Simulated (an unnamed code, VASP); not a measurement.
## One calculation of Al2O3, two programs

```xyz
10
Lattice="2.3794 1.3737 4.3316 -2.3794 1.3737 4.3316 0.0000 -2.7474 4.3316" Properties=species:S:1:pos:R:3 pbc="T T T"
Al    0.0000    0.0000   11.0704
Al    0.0000    0.0000    4.5730
Al    0.0000    0.0000    1.9244
Al    0.0000    0.0000    8.4218
O     0.9215   -1.3737    5.4145
O    -1.6504   -0.1111    5.4145
O    -0.9215    1.3737    7.5803
O    -0.7290   -1.4849    7.5803
O     1.6504    0.1111    7.5803
O     0.7290    1.4849    5.4145
```

Alike in both runs: task single point; functional r2SCAN; k mesh 6 × 6 × 6; no spin polarisation.

|  | VASP | unnamed code |
| --- | --- | --- |
| version | VASP 6.6.1 | unnamed code |
| potentials or method | VASP PAW PBE potentials, release 64 (Al, O) | plane waves, PAW |
| plane-wave cutoff (eV) | 520 | 500 |
| occupations | gaussian, width 0.01 eV | fixed |
| valence electrons in the cell | 48 | 48 |

VASP gave:

| Quantity | Value |
| --- | --- |
| gap on the k mesh at the Fermi level (eV) | 7.16 |
| pressure (GPa) | -0.5 |
| traceless stress, the component that is largest in VASP (GPa) | -0.06 |
| rms of the force components (eV/Å) | 0.009 |

Problem. What did the unnamed code give for the same quantities?

Solution. gap on the k mesh at the Fermi level (eV): 7.14; pressure (GPa): 0.0; traceless stress, the component that is largest in VASP (GPa): 0.00; rms of the force components (eV/Å): 0.000.

VASP's potentials were made for PBE, not for r2SCAN. Atom by atom the forces differ by 0.009 eV/Å (rms over components).

Cost of the runs:

- unnamed code: 15 s of wall time on 2 threads of an Arm Neoverse N1, started by `dft run input.yaml --threads 2 --pin off --max-ram 3686MiB --backend cpu --events-out ev --progress --plain --runs-dir out`.

Each run was timed once on a shared host, so it is rough. A time includes anything else that the run computed. The unnamed code was a development build. These times show the scale of the cost.
